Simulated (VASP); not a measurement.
# Ni (Fmmm) in VASP: single point with LDA

Aim: the single point of Ni with LDA.

Program: VASP 6.6.1. These are calculated values, not measurements. Logs are shortened: lines on timing, memory, paths and dates and some standing lists are left out, and cuts for length are marked.

### 1 The cell of the first run

The structure is orthorhombic, space group Fmmm (No. 69). Conventional cell: a = 3.290 Å, b = 3.473 Å, c = 3.609 Å, α = 90.00°, β = 90.00°, γ = 90.00°. Ni (site symmetry mmm) has 14 Ni at 2.39 to 3.29 Å within 3.3 Å.

### 2 Single point, LDA, collinear spin, ferromagnetic start

The input, INCAR:

```
PREC     = Accurate       # precision mode
ENCUT    = 600            # plane-wave cutoff, eV
EDIFF    = 1E-6           # SCF threshold, eV
ISMEAR   = 0              # smearing method
SIGMA    = 0.1            # smearing width, eV
LREAL    = False          # projectors in reciprocal space
LASPH    = True           # aspherical terms in the spheres
NELM     = 200            # most SCF steps
ALGO     = Normal         # electronic algorithm
ISIF     = 2              # what is computed and relaxed
LWAVE    = False          # write WAVECAR
LCHARG   = True           # write CHGCAR
ISPIN    = 2              # spin polarisation
MAGMOM   = 0.7 0.7 0.7 0.7 0.7 # initial moments
LORBIT   = 11             # projections on sites
LMAXMIX  = 4              # l up to which the mixer works
GGA      = CA             # functional
LVHAR    = True         
NBANDS   = 37             # bands
ISYM     = 0            
GGA_COMPAT= False        
KPAR     = 4
```

The input, KPOINTS:

```
regular mesh
0
Gamma
  10 4 21
```

The input, POSCAR:

```
Ni
1.0
    3.4728896620      0.0000000000      0.0000000000
   -1.7364448310      9.0228320154      0.0000000000
   -1.7364448310      0.0000000000      1.6447762247
Ni
5
Direct
    0.4000000000      0.8000000000      0.0000000000
    0.2000000000      0.4000000000      0.0000000000
    0.8000000000      0.6000000000      0.0000000000
    0.0000000000      0.0000000000      0.0000000000
    0.6000000000      0.2000000000      0.0000000000
```

Potentials or basis: VASP PAW LDA potentials, release 64 (Ni).

Run with:

```console
$ cat potpaw_LDA.64/Ni/POTCAR > POTCAR
$ mpirun -np 4 vasp_std > vasp.out
```

OUTCAR:

```text
PREC = Accurate
   ENCUT = 600
   EDIFF = 1E-6
   ISMEAR = 0
   LREAL = False
   LASPH = True
   NELM = 200
   ISIF = 2
   ISPIN = 2
   LORBIT = 11
   GGA = CA
   ISYM = 0

 ion  position               nearest neighbor table
   1  0.400  0.800  0.000-   3 2.44   3 2.44   4 2.44   4 2.44   3 2.50   3 2.50   4 2.50   4 2.50

   2  0.200  0.400  0.000-   5 2.44   5 2.44   3 2.44   3 2.44   5 2.50   5 2.50   3 2.50   3 2.50

   3  0.800  0.600  0.000-   1 2.44   1 2.44   2 2.44   2 2.44   1 2.50   1 2.50   2 2.50   2 2.50

   4  0.000  0.000  0.000-   5 2.44   1 2.44   5 2.44   1 2.44   5 2.50   5 2.50   1 2.50   1 2.50

   5  0.600  0.200  0.000-   2 2.44   2 2.44   4 2.44   4 2.44   2 2.50   2 2.50   4 2.50   4 2.50

IMPORTANT INFORMATION: All symmetrisations will be switched off!
NOSYMM: (Re-)initialisation of all symmetry stuff for point group C_1.

----------------------------------------------------------------------------------------

                                     Primitive cell

  volume of cell :      51.5396

  direct lattice vectors                    reciprocal lattice vectors
     3.472889662  0.000000000  0.000000000     0.287944651  0.055414974  0.303992721
    -1.736444831  9.022832015  0.000000000     0.000000000  0.110829948  0.000000000
    -1.736444831  0.000000000  1.644776225     0.000000000  0.000000000  0.607985442

  length of vectors
     3.472889662  9.188402376  2.391762840     0.422367749  0.110829948  0.607985442

  position of ions in fractional coordinates (direct lattice)
     0.400000000  0.800000000  0.000000000
     0.200000000  0.400000000  0.000000000
     0.800000000  0.600000000  0.000000000
     0.000000000  0.000000000  0.000000000
     0.600000000  0.200000000  0.000000000

  ion indices of the primitive-cell ions
   primitive index   ion index
                 1           1
                 2           2
                 3           3
                 4           4
                 5           5

----------------------------------------------------------------------------------------

 KPOINTS: regular mesh

Automatic generation of k-mesh.
 Grid dimensions read from file:
 generate k-points for:   10    4   21

 Generating k-lattice:

  Cartesian coordinates                     Fractional coordinates (reciprocal lattice)
     0.028794465  0.005541497  0.030399272     0.100000000  0.000000000  0.000000000
     0.000000000  0.027707487  0.000000000     0.000000000  0.250000000  0.000000000
     0.000000000  0.000000000  0.028951688     0.000000000  0.000000000  0.047619048

  Length of vectors
     0.042236775  0.027707487  0.028951688

  Shift w.r.t. Gamma in fractional coordinates (k-lattice)
     0.000000000  0.000000000  0.000000000

 -----------------------------------------------------------------------------
|                                                                             |
|           W    W    AA    RRRRR   N    N  II  N    N   GGGG   !!!           |
|           W    W   A  A   R    R  NN   N  II  NN   N  G    G  !!!           |
|           W    W  A    A  R    R  N N  N  II  N N  N  G       !!!           |
|           W WW W  AAAAAA  RRRRR   N  N N  II  N  N N  G  GGG   !            |
|           WW  WW  A    A  R   R   N   NN  II  N   NN  G    G                |
|           W    W  A    A  R    R  N    N  II  N    N   GGGG   !!!           |
|                                                                             |
|     Your reciprocal lattice and k-lattice belong to different lattice       |
|     classes:                                                                |
|                                                                             |
|        The reciprocal lattice is body-centered orthorhombic,                |
|        whereas your k-lattice is triclinic.                                 |
|                                                                             |
|     Results are often still useful ...                                      |
|                                                                             |
 -----------------------------------------------------------------------------

 WARNING: IBZKPT: internal override: KBLOWUP is changed to .FALSE.
      ... skipping the blow-up phase ...

 Subroutine IBZKPT returns following result:
 ===========================================

 Found    422 irreducible k-points:

 Following reciprocal coordinates:
            Coordinates               Weight
  0.000000  0.000000  0.000000      1.000000
  0.100000  0.000000  0.000000      2.000000
  0.200000  0.000000  0.000000      2.000000
  0.300000  0.000000  0.000000      2.000000
  0.400000 -0.000000  0.000000      2.000000
  0.500000  0.000000  0.000000      1.000000
[... 16 lines left out ...]
  0.000000  0.000000  0.047619      2.000000
  0.100000  0.000000  0.047619      2.000000
 [... further k-points ...]
   k-points           NKPTS =    422   k-points in BZ     NKDIM =    422   number of bands    NBANDS=     37
   number of dos      NEDOS =    301   number of ions     NIONS =      5
   total plane-waves  NPLWV =  44800
   dimension x,y,z NGX =    28 NGY =   80 NGZ =   20
   dimension x,y,z NGXF=    56 NGYF=  160 NGZF=   40
   ions per type =               5
   NGX,Y,Z   is equivalent  to a cutoff of  13.40, 14.47, 13.90 a.u.
   NGXF,Y,Z  is equivalent  to a cutoff of  26.81, 28.95, 27.80 a.u.
 SYSTEM =  unknown system
   PREC   = accura    normal or accurate (medium, high low for compatibility)
   ISTART =      0    job   : 0-new  1-cont  2-samecut
   ICHARG =      2    charge: 1-file 2-atom 10-const
   ISPIN  =      2    spin polarized calculation?
   LNONCOLLINEAR =      F non collinear calculations
   LSORBIT =      F    spin-orbit coupling
   LASPH  =      T    aspherical Exc in radial PAW
   ENCUT  =  600.0 eV  44.10 Ry    6.64 a.u.   6.94 18.35  4.78*2*pi/ulx,y,z
   NELM   =    200;   NELMIN=  2; NELMDL= -5     # of ELM steps
   EDIFF  = 0.1E-05   stopping-criterion for ELM
   LREAL  =      F    real-space projection
   EDIFFG = 0.1E-04   stopping-criterion for IOM
   NSW    =      0    number of steps for IOM
   IBRION =     -1    ionic relax: 0-MD 1-quasi-New 2-CG
   NFREE  =      0    steps in history (QN), initial steepest desc. (CG)
   ISIF   =      2    stress and relaxation
   ISYM   =      0    0-nonsym 1-usesym 2-fastsym
   POTIM  = 0.5000    time-step for ionic-motion
   TEBEG  =    0.0;   TEEND  =   0.0 temperature during run
   PSTRESS=    0.0 pullay stress
   NELECT =      50.0000    total number of electrons
   NUPDOWN=      -1.0000    fix difference up-down
   EMIN   =  10.00;   EMAX   =-10.00  energy-range for DOS
   EFERMI =   0.00;   METHOD = LEGACY
   ISMEAR =     0;   SIGMA  =   0.10  broadening in eV -4-tet -1-fermi 0-gaus
   EFERMI_NEDOS =   21; number of points for ismear=-14 and -15
   IALGO  =     38    algorithm
   IMIX   =      4    mixing-type and parameters
     AMIX     =   0.40;   BMIX     =  1.00
     AMIX_MAG =   1.60;   BMIX_MAG =  1.00
  volume/ion in A,a.u.               =      10.31        69.56
  Fermi-wavevector in a.u.,A,eV,Ry     =   1.620633  3.062552 35.735028  2.626450
  Thomas-Fermi vector in A             =   2.714540
   LORBIT       =     11    0 simple, 1 ext, 2 COOP (PROOUT), +10 PAW based schemes
   GGA     = CA    functional components
   LHFCALC =     F    Hartree Fock is set to
   AEXX    =    0.0000 exact exchange contribution
   IVDW    =     0    specifies the selected vdW correction
   LEPSILON=     F    determine dielectric tensor
   LRPA    =     F    only Hartree local field effects (RPA)
 spin polarized calculation
 Gauss-broadening in eV      SIGMA  =   0.10
  energy-cutoff  :      600.00
  volume of cell :       51.54
 maximum number of plane-waves:      1738
   NGX = 13   NGY = 37   NGZ =  9

 number of electron      50.0000011 magnetization       2.9096052

 Free energy of the ion-electron system (eV)
  ---------------------------------------------------
  ext. energy  EPLUGINS =         0.00000000
  ---------------------------------------------------
  free energy    TOTEN  =       -32.80162983 eV

  energy without entropy =      -32.75500159  energy(sigma->0) =      -32.77831571

 E-fermi :   9.8011     XC(G=0): -13.9347

 val. band max:        9.8010965691   @ k =   0.3000   0.0000   0.0952
 cond. band min:       9.8011378691   @ k =   0.1000  -0.2500   0.4286
 fundamental gap:      0.0000413000
 Fermi energy:         9.8011140827

 spin component 1

 k-point     1 :       0.0000    0.0000    0.0000
  band No.  band energies     occupation
      1       0.4545      1.00000
      2       2.3267      1.00000
      3       2.3267      1.00000
      4       4.7922      1.00000
      5       4.7922      1.00000
      6       5.5927      1.00000
[... 29 lines left out ...]
     36      27.1058      0.00000
     37      31.4629      0.00000
[... 918 lines left out ...]
     36      26.7384      0.00000
     37      26.7720      0.00000

 [... further k-points ...]

 spin component 2

 k-point     1 :       0.0000    0.0000    0.0000
  band No.  band energies     occupation
      1       0.4993      1.00000
      2       2.3800      1.00000
      3       2.3800      1.00000
      4       5.0820      1.00000
      5       5.0821      1.00000
      6       6.1105      1.00000
[... 29 lines left out ...]
     36      27.1989      0.00000
     37      31.6462      0.00000
[... 918 lines left out ...]
     36      26.8473      0.00000
     37      26.9317      0.00000

 [... further k-points ...]

------------------------ aborting loop because EDIFF is reached ----------------------------------------

  FORCE on cell =-STRESS in cart. coord.  units (eV):
  Direction    XX          YY          ZZ          XY          YZ          ZX
  --------------------------------------------------------------------------------------
  -------------------------------------------------------------------------------------
  Total       -1.7675072     -3.9298143     -0.2995983      0.0088083     -0.0031586      0.0069316
  in kB      -54.9453686   -122.1636315     -9.3134218      0.2738186     -0.0981895      0.2154787
  external PRESSURE =     -62.1408073 kB  Pullay stress =       0.0000000 kB

 VOLUME and BASIS-vectors are now :
 -----------------------------------------------------------------------------
  energy-cutoff  :      600.00
  volume of cell :       51.54
      direct lattice vectors                 reciprocal lattice vectors
     3.472889662  0.000000000  0.000000000     0.287944651  0.055414974  0.303992721
    -1.736444831  9.022832015  0.000000000     0.000000000  0.110829948  0.000000000
    -1.736444831  0.000000000  1.644776225     0.000000000  0.000000000  0.607985442

 POSITION                                       TOTAL-FORCE (eV/Angst)
 -----------------------------------------------------------------------------------
      0.00000      7.21827      0.00000         0.000017     -0.000224     -0.000036
      0.00000      3.60913      0.00000         0.000043      0.000216     -0.000077
      1.73644      5.41370      0.00000        -0.000042     -0.000129      0.000077
      0.00000      0.00000      0.00000         0.000000      0.000170     -0.000000
      1.73644      1.80457      0.00000        -0.000019     -0.000032      0.000037
 -----------------------------------------------------------------------------------
    total drift:                                0.000000      0.000070     -0.000003

  FREE ENERGIE OF THE ION-ELECTRON SYSTEM (eV)
  ---------------------------------------------------
  free  energy   TOTEN  =       -32.8016298339 eV

  energy  without entropy=      -32.7550015934  energy(sigma->0) =      -32.77831571

 total charge

# of ion       s       p       d       tot
------------------------------------------
    1        0.522   0.545   8.355   9.422
    2        0.522   0.545   8.355   9.422
    3        0.522   0.545   8.355   9.422
    4        0.522   0.545   8.355   9.422
    5        0.522   0.545   8.355   9.422
--------------------------------------------------
tot          2.612   2.725  41.774  47.110

 magnetization (x)

# of ion       s       p       d       tot
------------------------------------------
    1       -0.005  -0.017   0.606   0.583
    2       -0.005  -0.017   0.605   0.583
    3       -0.005  -0.017   0.606   0.583
    4       -0.005  -0.017   0.605   0.583
    5       -0.005  -0.017   0.606   0.583
--------------------------------------------------
tot         -0.024  -0.087   3.028   2.917
```

It took 12 min on 4 MPI ranks of Oxide Virtual Turin-like, shared host; peak memory 1.1 GiB.

Results:

* Free energy: -32.8016 eV
* Pressure: -6.2 GPa
* Net moment: 2.91 μB per cell
* Site moments: Ni +0.58 μB
* Valence electrons inside the program's atomic spheres: Ni 9.42

Stress tensor (GPa, compression positive):
```
 -5.49   0.03   0.02
  0.03 -12.22  -0.01
  0.02  -0.01  -0.93
```

Levels at points of the mesh, in eV from the Fermi level:
Spin up:
```
           k point  band 24  band 25  band 26  band 27  band 28  band 29  band 30  band 31
(0.00, 0.00, 0.00)    -0.62    -0.49    -0.49    -0.48    -0.48    -0.25    -0.25    11.32
(0.50, 0.00, 0.00)    -0.57    -0.36    -0.31     0.86     0.86     1.35     1.35     6.17
(0.00, 0.50, 0.00)    -0.93    -0.63    -0.63    -0.42    -0.42    -0.23     1.50     8.61
(0.50, 0.50, 0.00)    -0.57    -0.36    -0.31     0.86     0.86     1.35     1.35     6.17
```
Spin down:
```
           k point  band 21  band 22  band 23  band 24  band 25  band 26  band 27  band 28
(0.00, 0.00, 0.00)    -0.25    -0.25    -0.09    -0.09     0.03     0.03     0.09     0.09
(0.50, 0.00, 0.00)    -0.47    -0.28    -0.09    -0.09     0.05     0.28     1.29     1.29
(0.00, 0.50, 0.00)    -0.48    -0.48    -0.38    -0.38    -0.07    -0.07     0.15     0.24
(0.50, 0.50, 0.00)    -0.47    -0.28    -0.09    -0.09     0.05     0.28     1.29     1.29
```

Caveat: the stress differs along the axes, from -12 to -1 GPa.
